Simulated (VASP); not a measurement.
Wanted: the native input for a VASP 6.6.1 run.

```
Task                   : single point
Functional             : PBE
Potentials or basis    : VASP PAW PBE potentials, release 64 (Ba_sv, Ca_sv, O_h)
Cutoff                 : 1340 eV
k mesh                 : 5 × 5 × 5
Occupations            : fermi-dirac, width 0.05 eV
Spin                   : no spin polarisation
Dipole correction      : no
Further INCAR settings : ALGO = Normal; EDIFF = 1e-06; NBANDS = 42
```

The structure of BaCa3O4 lies in POSCAR:

```
BaCa3O4
1.0
    5.1420764296      0.0000000000      0.0000000000
    0.0000000000      5.1420764296      0.0000000000
    0.0000000000      0.0000000000      5.1420764296
Ba Ca O
1 3 4
Direct
    0.5000000000      0.5000000000      0.5000000000
    0.5000000000      0.0000000000      0.0000000000
    0.0000000000      0.5000000000      0.0000000000
    0.0000000000      0.0000000000      0.5000000000
    0.0000000000      0.5000000000      0.5000000000
    0.5000000000      0.0000000000      0.5000000000
    0.5000000000      0.5000000000      0.0000000000
    0.0000000000      0.0000000000      0.0000000000
```

These files were run (other wordings do the same):

INCAR

```
ALGO     = Normal         # electronic algorithm
EDIFF    = 1E-6           # SCF threshold, eV
ENCUT    = 1340           # plane-wave cutoff, eV
GGA      = PE             # functional
GGA_COMPAT= F            
ISIF     = 2              # what is computed and relaxed
ISMEAR   = -1             # smearing method
LASPH    = T              # aspherical terms in the spheres
LCHARG   = F              # write CHGCAR
LREAL    = F              # projectors in reciprocal space
LWAVE    = F              # write WAVECAR
NBANDS   = 42             # bands
NELM     = 120            # most SCF steps
PREC     = Accurate       # precision mode
SIGMA    = 0.05           # smearing width, eV
```

KPOINTS

```
k-points
0
Gamma
  5 5 5
```

Potentials or basis: VASP PAW PBE potentials, release 64 (Ba_sv, Ca_sv, O_h).

The run is started by

```bash
$ cat potpaw_PBE.64/Ba_sv/POTCAR potpaw_PBE.64/Ca_sv/POTCAR potpaw_PBE.64/O_h/POTCAR > POTCAR
$ mpirun -np 1 vasp_std > vasp.out
```

It gave:

```yaml
Pressure: -1.9 GPa
Band_gap_on_the_k_mesh: 2.41 eV
```

Caveat: spin-orbit coupling is left out, which moves the levels of the heavy elements; an odd mesh through Γ misses points on the zone boundary, where band edges can lie.

Run time: 4.4 min on 1 thread of AMD EPYC 7R13 Processor (Zen 3), on a shared host, peak memory 0.63 GiB.
